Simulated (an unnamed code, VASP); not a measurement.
**C: VASP beside the unnamed code**

```
C
1.0
    -2.11730   -1.22243    0.01160
     1.39167    0.00000   -3.33730
     3.78064   -9.37199    2.75402
C
10
Direct
  0.78881 0.15541 0.06668
  0.25548 0.32208 0.26668
  0.72215 0.48875 0.46668
  0.18881 0.65541 0.66668
  0.65548 0.82208 0.86668
  0.14452 0.87792 0.93332
  0.27785 0.21125 0.13332
  0.74452 0.37792 0.33332
  0.21119 0.54459 0.53332
  0.67785 0.71125 0.73332
```

Alike in both runs: task single point; functional LDA; k mesh 11 × 8 × 3; occupations gaussian, width 0.05 eV; no spin polarisation.

|  | VASP | unnamed code |
| --- | --- | --- |
| version | VASP 6.6.1 | unnamed code |
| potentials or method | VASP PAW LDA potentials, release 64 (C) | scalar-relativistic, plane waves, PAW |
| plane-wave cutoff (eV) | 600 | 420 |
| valence electrons in the cell | 40 | 40 |

|  | VASP | unnamed code | unnamed code less VASP |
| --- | --- | --- | --- |
| gap on the k mesh at the Fermi level (eV) | none | none | - |
| pressure (GPa) | -0.4 | -0.8 | -0.31 |
| traceless stress, the component that is largest in VASP (GPa) | 20.71 | 20.40 | -0.302 |
| rms of the force components (eV/Å) | 1.268 | 1.271 | +0.0026 |

LDA's correlation is that of Perdew and Zunger in VASP and of Perdew and Wang (1992) in the unnamed code. Atom by atom the forces differ by 0.012 eV/Å (rms over components). A gap of «none» marks a metal or a gap that the smearing closes.

Time and hardware:

- unnamed code: 21 s of wall time on 2 threads of an Intel Xeon at 2.5 GHz (Skylake/Cascade Lake), started by `dft run input.yaml --threads 2 --pin off --max-ram 5120MiB --backend cpu --events-out ev --progress --plain --runs-dir out`.

Each run was timed once on a host shared with other jobs, which can slow it. A run may also have computed things that aren't shown. The unnamed code was a development build. These times show the scale of the cost.
